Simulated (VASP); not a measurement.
# SiC in VASP: single point with revPBE+D3(BJ)

Aim: the single point of SiC with revPBE+D3(BJ).

Everything below comes from runs of VASP 6.6.1. Logs are shortened: lines on timing, memory, paths and dates and some standing lists are left out, and cuts for length are marked.

### 1 The cell of the first run

The cell holds a slab with vacuum, 8 atoms: a = 6.148 Å, b = 6.148 Å, c = 20.660 Å, α = 90.00°, β = 90.00°, γ = 120.00°.

### 2 Single point, revPBE+D3(BJ)

Input file INCAR:

```
PREC = Accurate
ENCUT = 520
EDIFF = 1E-6
ISMEAR = 0
SIGMA = 0.04
LREAL = False
LASPH = True
NELM = 120
ALGO = Normal
ISIF = 2
LWAVE = False
LCHARG = False
LDIPOL = True
IDIPOL = 3
DIPOL = 0.5 0.5 0.631
GGA = RE
IVDW = 12
NBANDS = 26
GGA_COMPAT = False
NELMDL = -8
```

Input file KPOINTS:

```
Automatic mesh
0
Gamma
  6 6 1
```

Input file POSCAR:

```
SiC
1.0
    0.0000000288      6.1484541907      0.0000000000
   -5.3247175376     -3.0742270705      0.0000000000
    0.0000000000      0.0000000000     20.6600000000
Si C
4 4
Direct
    0.1666666667      0.3333333333      0.6290833957
    0.1614506971      0.8305356790      0.6292400509
    0.6639974317      0.3331310928      0.6321339507
    0.6637900647      0.8356158326      0.6293636405
    0.3307091863      0.1631801131      0.6324697010
    0.3306118776      0.6665322429      0.6297375932
    0.8340243565      0.1698388294      0.6325390370
    0.8272445207      0.6664442821      0.6327878042
```

Potentials or basis: VASP PAW PBE potentials, release 64 (Si, C).

Started as:

```
> cat potpaw_PBE.64/Si/POTCAR potpaw_PBE.64/C/POTCAR > POTCAR
> mpirun -np 1 vasp_std > vasp.out
```

OUTCAR:

```text
PREC = Accurate
   ENCUT = 520
   EDIFF = 1E-6
   ISMEAR = 0
   LREAL = False
   LASPH = True
   NELM = 120
   ISIF = 2
   GGA = RE
   IVDW = 12
   NELMDL = -8
 IVDW          = 12

 ion  position               nearest neighbor table
   1  0.167  0.333  0.629-   7 1.77   6 1.77   5 1.78   3 3.06   4 3.07   2 3.07   2 3.08   4 3.08
                             3 3.09
   2  0.161  0.831  0.629-   5 1.77   6 1.77   8 1.78   3 3.06   4 3.07   1 3.07   1 3.08   4 3.08
                             3 3.09
   3  0.664  0.333  0.632-   5 1.77   7 1.77   8 1.77   4 3.06   2 3.06   1 3.06   2 3.09   1 3.09
                             4 3.09
   4  0.664  0.836  0.629-   8 1.77   6 1.77   7 1.78   3 3.06   1 3.07   2 3.07   2 3.08   1 3.08
                             3 3.09
   5  0.331  0.163  0.632-   2 1.77   3 1.77   1 1.78
   6  0.331  0.667  0.630-   2 1.77   4 1.77   1 1.77
   7  0.834  0.170  0.633-   1 1.77   3 1.77   4 1.78
   8  0.827  0.666  0.633-   4 1.77   3 1.77   2 1.78

  LATTYP: Found a hexagonal cell.
 ALAT       =     6.1484541907
 C/A-ratio  =     3.3601941820

  Lattice vectors:

 A1 = (   0.0000000288,   6.1484541907,   0.0000000000)
 A2 = (  -5.3247175376,  -3.0742270705,   0.0000000000)
 A3 = (   0.0000000000,   0.0000000000,  20.6600000000)

Analysis of symmetry for initial positions (statically):
=====================================================================
 Subroutine PRICEL returns:
 Original cell was already a primitive cell.

 Routine SETGRP: Setting up the symmetry group for a
 hexagonal supercell.

 Subroutine GETGRP returns: Found  1 space group operations
 (whereof  1 operations were pure point group operations)
 out of a pool of 24 trial point group operations.

The static configuration has the point symmetry C_1 .

Analysis of symmetry for dynamics (positions and initial velocities):
=====================================================================
 Subroutine PRICEL returns:
 Original cell was already a primitive cell.

 Routine SETGRP: Setting up the symmetry group for a
 hexagonal supercell.

 Subroutine GETGRP returns: Found  1 space group operations
 (whereof  1 operations were pure point group operations)
 out of a pool of 24 trial point group operations.

The dynamic configuration has the point symmetry C_1 .

 Subroutine INISYM returns: Found  1 space group operations
 (whereof  1 operations are pure point group operations),
 and found     1 'primitive' translations

----------------------------------------------------------------------------------------

                                     Primitive cell

  volume of cell :     676.3832

  direct lattice vectors                    reciprocal lattice vectors
     0.000000029  6.148454191  0.000000000    -0.093901694  0.162642507  0.000000000
    -5.324717538 -3.074227071  0.000000000    -0.187803390  0.000000001  0.000000000
     0.000000000  0.000000000 20.660000000     0.000000000  0.000000000  0.048402711

  length of vectors
     6.148454191  6.148454191 20.660000000     0.187803390  0.187803390  0.048402711

  position of ions in fractional coordinates (direct lattice)
     0.166666667  0.333333333  0.629083396
     0.161450697  0.830535679  0.629240051
     0.663997432  0.333131093  0.632133951
     0.663790065  0.835615833  0.629363641
     0.330709186  0.163180113  0.632469701
     0.330611878  0.666532243  0.629737593
     0.834024357  0.169838829  0.632539037
     0.827244521  0.666444282  0.632787804

  ion indices of the primitive-cell ions
   primitive index   ion index
                 1           1
                 2           2
                 3           3
                 4           4
                 5           5
                 6           6
                 7           7
                 8           8

----------------------------------------------------------------------------------------

 KPOINTS: Automatic mesh

Automatic generation of k-mesh.
 Grid dimensions read from file:
 generate k-points for:    6    6    1

 Generating k-lattice:

  Cartesian coordinates                     Fractional coordinates (reciprocal lattice)
    -0.015650282  0.027107084  0.000000000     0.166666667 -0.000000000  0.000000000
    -0.031300565  0.000000000  0.000000000     0.000000000  0.166666667  0.000000000
     0.000000000  0.000000000  0.048402711     0.000000000  0.000000000  1.000000000

  Length of vectors
     0.031300565  0.031300565  0.048402711

  Shift w.r.t. Gamma in fractional coordinates (k-lattice)
     0.000000000  0.000000000  0.000000000

 Subroutine IBZKPT returns following result:
 ===========================================

 Found     20 irreducible k-points:

 Following reciprocal coordinates:
            Coordinates               Weight
  0.000000  0.000000  0.000000      1.000000
  0.166667  0.000000  0.000000      2.000000
  0.000000  0.166667  0.000000      2.000000
 -0.166667  0.166667  0.000000      2.000000
  0.333333  0.000000  0.000000      2.000000
  0.000000  0.333333  0.000000      2.000000
[... 12 lines left out ...]
  0.500000 -0.166667  0.000000      2.000000
  0.333333  0.333333  0.000000      2.000000
   k-points           NKPTS =     20   k-points in BZ     NKDIM =     20   number of bands    NBANDS=     26
   number of dos      NEDOS =    301   number of ions     NIONS =      8
   total plane-waves  NPLWV = 368640
   dimension x,y,z NGX =    48 NGY =   48 NGZ =  160
   dimension x,y,z NGXF=    96 NGYF=   96 NGZF=  320
   ions per type =               4   4
   NGX,Y,Z   is equivalent  to a cutoff of  12.98, 12.98, 12.87 a.u.
   NGXF,Y,Z  is equivalent  to a cutoff of  25.96, 25.96, 25.75 a.u.
 SYSTEM =  unknown system
   PREC   = accura    normal or accurate (medium, high low for compatibility)
   ISTART =      0    job   : 0-new  1-cont  2-samecut
   ICHARG =      2    charge: 1-file 2-atom 10-const
   ISPIN  =      1    spin polarized calculation?
   LNONCOLLINEAR =      F non collinear calculations
   LSORBIT =      F    spin-orbit coupling
   LASPH  =      T    aspherical Exc in radial PAW
   ENCUT  =  520.0 eV  38.22 Ry    6.18 a.u.  11.43 11.43 38.41*2*pi/ulx,y,z
   NELM   =    120;   NELMIN=  2; NELMDL= -8     # of ELM steps
   EDIFF  = 0.1E-05   stopping-criterion for ELM
   LREAL  =      F    real-space projection
   EDIFFG = 0.1E-04   stopping-criterion for IOM
   NSW    =      0    number of steps for IOM
   IBRION =     -1    ionic relax: 0-MD 1-quasi-New 2-CG
   NFREE  =      0    steps in history (QN), initial steepest desc. (CG)
   ISIF   =      2    stress and relaxation
   ISYM   =      2    0-nonsym 1-usesym 2-fastsym
   POTIM  = 0.5000    time-step for ionic-motion
   TEBEG  =    0.0;   TEEND  =   0.0 temperature during run
   PSTRESS=    0.0 pullay stress
   NELECT =      32.0000    total number of electrons
   NUPDOWN=      -1.0000    fix difference up-down
   EMIN   =  10.00;   EMAX   =-10.00  energy-range for DOS
   EFERMI =   0.00;   METHOD = LEGACY
   ISMEAR =     0;   SIGMA  =   0.04  broadening in eV -4-tet -1-fermi 0-gaus
   EFERMI_NEDOS =   21; number of points for ismear=-14 and -15
   IALGO  =     38    algorithm
   IMIX   =      4    mixing-type and parameters
     AMIX     =   0.40;   BMIX     =  1.00
     AMIX_MAG =   1.60;   BMIX_MAG =  1.00
  volume/ion in A,a.u.               =      84.55       570.56
  Fermi-wavevector in a.u.,A,eV,Ry     =   0.592098  1.118904  4.769937  0.350581
  Thomas-Fermi vector in A             =   1.640782
   LORBIT       =      0    0 simple, 1 ext, 2 COOP (PROOUT), +10 PAW based schemes
   GGA     = RE    functional components
   LHFCALC =     F    Hartree Fock is set to
   AEXX    =    0.0000 exact exchange contribution
   IVDW    =    12    specifies the selected vdW correction
   LEPSILON=     F    determine dielectric tensor
   LRPA    =     F    only Hartree local field effects (RPA)
 non-spin polarized calculation
 Gauss-broadening in eV      SIGMA  =   0.04
  energy-cutoff  :      520.00
  volume of cell :      676.38
 maximum number of plane-waves:     18257
 NGX is ok and might be reduce to    48
   NGX = 23   NGY = 23   NGZ = 77

 dipolmoment           0.000000      0.000000     -0.000009 electrons x Angstroem

 number of electron      32.0000002 magnetization

 dipolmoment           0.000000      0.000000      0.037059 electrons x Angstroem

 Free energy of the ion-electron system (eV)
  ---------------------------------------------------
  ext. energy  EPLUGINS =         0.00000000
  ---------------------------------------------------
  free energy    TOTEN  =       -54.12225461 eV

  energy without entropy =      -54.12225461  energy(sigma->0) =      -54.12225461

 E-fermi :  -3.0918     XC(G=0):  -2.1130

 val. band max:       -3.3265271894   @ k =   0.3333   0.3333   0.0000
 cond. band min:      -0.7464260368   @ k =   0.0000   0.0000   0.0000
 fundamental gap:      2.5801011526
 Fermi energy:        -3.0917954513

 k-point     1 :       0.0000    0.0000    0.0000
  band No.  band energies     occupation
      1     -17.1060      2.00000
      2     -14.1293      2.00000
      3     -14.1132      2.00000
      4     -14.1125      2.00000
      5     -11.2134      2.00000
      6     -11.2129      2.00000
[... 18 lines left out ...]
     25       1.6453      0.00000
     26       2.3911      0.00000

 k-point     2 :       0.1667    0.0000    0.0000
  band No.  band energies     occupation
      1     -16.9902      2.00000
      2     -14.5596      2.00000
      3     -14.1910      2.00000
      4     -14.1722      2.00000
      5     -10.9842      2.00000
      6     -10.9611      2.00000
[... 18 lines left out ...]
     25       1.7965      0.00000
[... 492 lines left out ...]
     25       2.7446      0.00000
     26       3.0077      0.00000

 k-point    20 :       0.3333    0.3333    0.0000
  band No.  band energies     occupation
      1     -15.7740      2.00000
      2     -15.7636      2.00000
      3     -15.7581      2.00000
      4     -13.5250      2.00000
      5     -10.5485      2.00000
      6      -9.0073      2.00000
[... 18 lines left out ...]
     25       3.1567      0.00000
     26       3.1781      0.00000

------------------------ aborting loop because EDIFF is reached ----------------------------------------

 vacuum level on the upper side and lower side of the slab       (xc-potential included)         0.011        -0.188

 Edisp (eV)   -2.10353

 E8    (eV) :    -1.4210

  FORCE on cell =-STRESS in cart. coord.  units (eV):
  Direction    XX          YY          ZZ          XY          YZ          ZX
  --------------------------------------------------------------------------------------
  -------------------------------------------------------------------------------------
  Total       2.98856     2.98256    -0.08207     0.00303     0.00168    -0.00056
  in kB       7.07913     7.06490    -0.19440     0.00717     0.00397    -0.00134
  external pressure =        4.65 kB  Pullay stress =        0.00 kB

 VOLUME and BASIS-vectors are now :
 -----------------------------------------------------------------------------
  energy-cutoff  :      520.00
  volume of cell :      676.38
      direct lattice vectors                 reciprocal lattice vectors
     0.000000029  6.148454191  0.000000000    -0.093901694  0.162642507  0.000000000
    -5.324717538 -3.074227071  0.000000000    -0.187803390  0.000000001  0.000000000
     0.000000000  0.000000000 20.660000000     0.000000000  0.000000000  0.048402711

 POSITION                                       TOTAL-FORCE (eV/Angst)
 -----------------------------------------------------------------------------------
     -1.77491      0.00000     12.99686         0.066002      0.057115      0.311438
     -4.42237     -1.56058     13.00010         0.021928     -0.091076      0.296920
     -1.77383      3.05844     13.05989        -0.002223      0.003015     -0.037653
     -4.44942      1.51241     13.00265        -0.088016      0.028242      0.280467
     -0.86889      1.53170     13.06682        -0.216415     -0.163632     -0.219550
     -3.54910     -0.01632     13.01038         0.005163      0.003342     -0.188922
     -0.90434      4.60584     13.06826         0.245126     -0.108849     -0.218271
     -3.54863      3.03747     13.07340        -0.031565      0.271842     -0.224428
 -----------------------------------------------------------------------------------
    total drift:                                0.000004      0.000030      0.000170

  FREE ENERGIE OF THE ION-ELECTRON SYSTEM (eV)
  ---------------------------------------------------
  free  energy   TOTEN  =       -56.2257883215 eV

  energy  without entropy=      -56.2257883215  energy(sigma->0) =      -56.22578832

 vacuum level on the upper side and lower side of the slab         1.649         1.446
```

Run time: 17 min. Hardware: 1 thread of Oxide Virtual Turin-like, shared host; peak memory 0.81 GiB.

Results:

```
Free energy                : -56.2258 eV
Largest force              : 0.354 eV/Å
Band gap on the k mesh     : 2.58 eV
Dispersion energy per atom : -0.263 eV
```

Forces on the atoms (eV/Å):
```
Si   0.066  0.057  0.311
Si   0.022 -0.091  0.297
Si  -0.002  0.003 -0.038
Si  -0.088  0.028  0.280
C   -0.216 -0.164 -0.220
C    0.005  0.003 -0.189
C    0.245 -0.109 -0.218
C   -0.032  0.272 -0.224
```

Caveat: the PAW data sets were made with another functional, which shifts forces and pressure a little.
